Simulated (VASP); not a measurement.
**TePb: single point with PBE**

The system is TePb.

```xyz
2
Lattice="0.0000 3.3173 3.3173 3.3173 0.0000 3.3173 3.3173 3.3173 0.0000" Properties=species:S:1:pos:R:3 pbc="T T T"
Te    3.3173    3.3173    3.3173
Pb    0.0000    0.0000    0.0000
```

```yaml
Program: VASP 6.6.1
Task: single point
Functional: PBE
Potentials_or_basis: VASP PAW PBE potentials, release 64 (Te, Pb_d)
Cutoff: 500 eV
k_mesh: 8 × 8 × 8
Occupations: gaussian, width 0.02 eV
Spin: no spin polarisation
```

```json
{
  "Pressure": "-1.1 GPa",
  "Band gap on the k mesh": "0.88 eV"
}
```

Levels at points of the mesh, in eV from the valence-band top:
| k point | band 7 | band 8 | band 9 | band 10 | band 11 | band 12 | band 13 | band 14 |
| --- | --- | --- | --- | --- | --- | --- | --- | --- |
| (0.00, 0.00, 0.00) | -5.78 | -1.05 | -1.05 | -1.05 | 3.99 | 3.99 | 3.99 | 5.98 |
| (0.50, 0.00, 0.00) | -8.20 | -0.64 | -0.64 | 0.00 | 0.88 | 1.46 | 1.46 | 8.31 |
| (0.50, 0.50, 0.00) | -7.18 | -3.89 | -2.35 | -2.35 | 3.63 | 5.20 | 5.20 | 6.27 |

Run time: 45 s on 1 thread of Intel Xeon 8481C, on a shared host, peak memory 0.21 GiB.

Caveat: spin-orbit coupling is left out, which moves the levels of the heavy elements. A k mesh can miss the band edges.
